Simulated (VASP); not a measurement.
Write the native input for VASP 6.6.1 that does the following.

```yaml
Task: single point
Functional: PBE
Potentials_or_basis: VASP PAW PBE potentials, release 64 (Mg, C)
Cutoff: 600 eV
k_mesh: 6 × 6 × 6
Occupations: gaussian, width 0.1 eV
Spin: no spin polarisation
Dipole_correction: no
Further_INCAR_settings: ALGO = Normal; EDIFF = 1e-06; NBANDS = 11
```

The structure of Mg2C lies in POSCAR:

```
Mg2C
1.0
    1.9305812913      1.1146216292      3.1450752662
   -1.9305812913      1.1146216292      3.1450752662
    0.0000000000     -2.2292432554      3.1450752673
Mg C
2 1
Direct
    0.2499808663      0.2499808663      0.2499808663
    0.7500191337      0.7500191337      0.7500191337
    0.0000000000      0.0000000000      0.0000000000
```

The cell was generated, and may not be a known phase.

These files were run (other wordings do the same):

INCAR

```
SYSTEM = Mg2C
ALGO = Normal
EDIFF = 1E-6
ENCUT = 600
GGA = PE
GGA_COMPAT = .FALSE.
ISIF = 2
ISMEAR = 0
LASPH = .TRUE.
LCHARG = .TRUE.
LELF = .TRUE.
LREAL = .FALSE.
LVHAR = .TRUE.
LWAVE = .FALSE.
NBANDS = 11
NELM = 120
PREC = Accurate
SIGMA = 0.1
```

KPOINTS

```
k-points
0
G
  6 6 6
  0 0 0
```

Potentials or basis: VASP PAW PBE potentials, release 64 (Mg, C).

Command:

```sh
$ cat potpaw_PBE.64/Mg/POTCAR potpaw_PBE.64/C/POTCAR > POTCAR
$ mpirun -np 1 vasp_std > vasp.out
```

Results of the run:

```json
{
 "Pressure": "-0.1 GPa",
 "Band gap on the k mesh": "0.72 eV (least direct gap 1.37 eV)"
}
```

Caveat: semilocal functionals underestimate gaps, and a narrow one can read as zero.

It took 11 s on 1 thread of Intel Xeon 8481C (shared host), peak memory 0.18 GiB.
